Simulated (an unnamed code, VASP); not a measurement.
**Two plane-wave programs on Ti**

```
Ti
1.0
     2.73826    0.00000    0.00000
    -1.36913    2.37141    0.00000
     0.00000    0.00000    2.71527
Ti
1
Cartesian
  0.0000 0.0000 0.0000
```

Alike in both runs: task relaxation of cell and atoms; functional PBE; k mesh 24 × 24 × 20; occupations gaussian, width 0.1 eV; no spin polarisation.

```csv
,VASP,unnamed code
version,VASP 6.6.1,unnamed code
potentials or method,"VASP PAW PBE potentials, release 64 (Ti_sv)","scalar-relativistic, plane waves, PAW"
plane-wave cutoff (eV),600,420
valence electrons in the cell,12,12
```

The unnamed code gave:

| Property | Result |
| --- | --- |
| gap on the k mesh at the Fermi level, each at its own relaxed structure (eV) | none |
| relaxed volume (Å³/atom) | 17.68 |
| relaxed length of the cell vector where the two differ most in proportion (Å) | 2.737 |

Estimate VASP's values.

gap on the k mesh at the Fermi level, each at its own relaxed structure (eV): none; relaxed volume (Å³/atom): 17.66; relaxed length of the cell vector where the two differ most in proportion (Å): 2.736.

A gap of «none» marks a metal or a gap that the smearing closes.

How long it took:

- unnamed code: 51 s of wall time on 1 thread of an Arm Neoverse N1, started by `dft run input.yaml --threads 1 --pin off --max-ram 2560MiB --backend cpu --events-out ev --progress --plain --runs-dir out`.

Each run was timed once on a shared host, so it is rough. The unnamed code's time covers its whole relaxation, of 4 steps. The unnamed code was a development build.
